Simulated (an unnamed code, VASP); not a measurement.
**Two plane-wave programs on MgSe**

File POSCAR:

```
MgSe
1.0
    0.0000000000      2.9689276942      2.9689276942
    2.9689276942      0.0000000000      2.9689276942
    2.9689276942      2.9689276942      0.0000000000
Mg Se
1 1
Direct
    0.0000000000      0.0000000000      0.0000000000
    0.2500000000      0.2500000000      0.2500000000
```

Contents of INCAR.step1:

```
SYSTEM = MgSe
PREC = Accurate
ENCUT = 660
ISMEAR = 0
SIGMA = 0.1
LREAL = .False.
LASPH = .True.
NELM = 120
NBANDS = 11
GGA = PE
ALGO = Normal
EDIFF = 1E-5
LWAVE = .True.
LCHARG = .False.
GGA_COMPAT = .False.
```

File INCAR.step2:

```
SYSTEM = MgSe
PREC = Accurate
ENCUT = 660
EDIFF = 1E-6
ISMEAR = 0
SIGMA = 0.1
LREAL = .False.
LASPH = .True.
NELM = 120
ALGO = Normal
ISIF = 2
LWAVE = .False.
LCHARG = .True.
METAGGA = R2SCAN
LMIXTAU = .True.
LELF = .True.
LVHAR = .True.
NBANDS = 11
ISTART = 1
GGA_COMPAT = .False.
```

File KPOINTS:

```
Automatic mesh
0
Gamma
  4 4 4
  0 0 0
```

Input for the unnamed code:

```yaml
crystal:
  lattice:
    - [0.0, 2.9689276942, 2.9689276942]
    - [2.9689276942, 0.0, 2.9689276942]
    - [2.9689276942, 2.9689276942, 0.0]
  atoms:
    - { symbol: Mg, position: [0.0, 0.0, 0.0] }
    - { symbol: Se, position: [0.25, 0.25, 0.25] }
basis:
  ecutwfc: 500
kpoints:
  mp_grid: { grid: [4, 4, 4] }
hamiltonian:
  xc: r2scan
scf:
  occupations: { method: gaussian, width: 0.1 }
  convergence: { dr2_threshold: "1e-4 eV" }
output:
  forces: true
  stress: true
  eigenvalues: true
```

Alike in both runs: task single point; functional r2SCAN; k mesh 4 × 4 × 4; occupations gaussian, width 0.1 eV; no spin polarisation.

|  | VASP | unnamed code |
| --- | --- | --- |
| version | VASP 6.6.1 | unnamed code |
| potentials or method | VASP PAW PBE potentials, release 64 (Mg, Se), cutoff 660 eV | scalar-relativistic, plane waves, PAW |
| valence electrons in the cell | 8 | 26 |

The unnamed code gave:

- gap on the k mesh at the Fermi level (eV): 3.35
- least direct gap on the mesh (eV): 3.35
- pressure (GPa): 0.3

**Question.** Which values does VASP return?

**Answer.** gap on the k mesh at the Fermi level (eV): 3.33; least direct gap on the mesh (eV): 3.33; pressure (GPa): 0.1.

VASP's potentials were made for PBE, not for r2SCAN. VASP's potentials hold 8 valence electrons a cell and the unnamed code's 26, so a difference there can come from the potentials and not from the codes. The unnamed code's warnings: force scf threshold loose, stress scf threshold loose.

The k mesh is coarse, so the values compare programs but aren't converged.

How long it took:

- unnamed code: 5.7 s of wall time on 1 thread (processor not recorded), started by `dft run input.yaml --threads 1 --pin off --max-ram 1331MiB --backend cpu --events-out ev --progress --plain --runs-dir out`.

Each run was timed once on a host shared with other jobs, which can slow it. A run may also have computed things that aren't shown. The unnamed code was a development build.
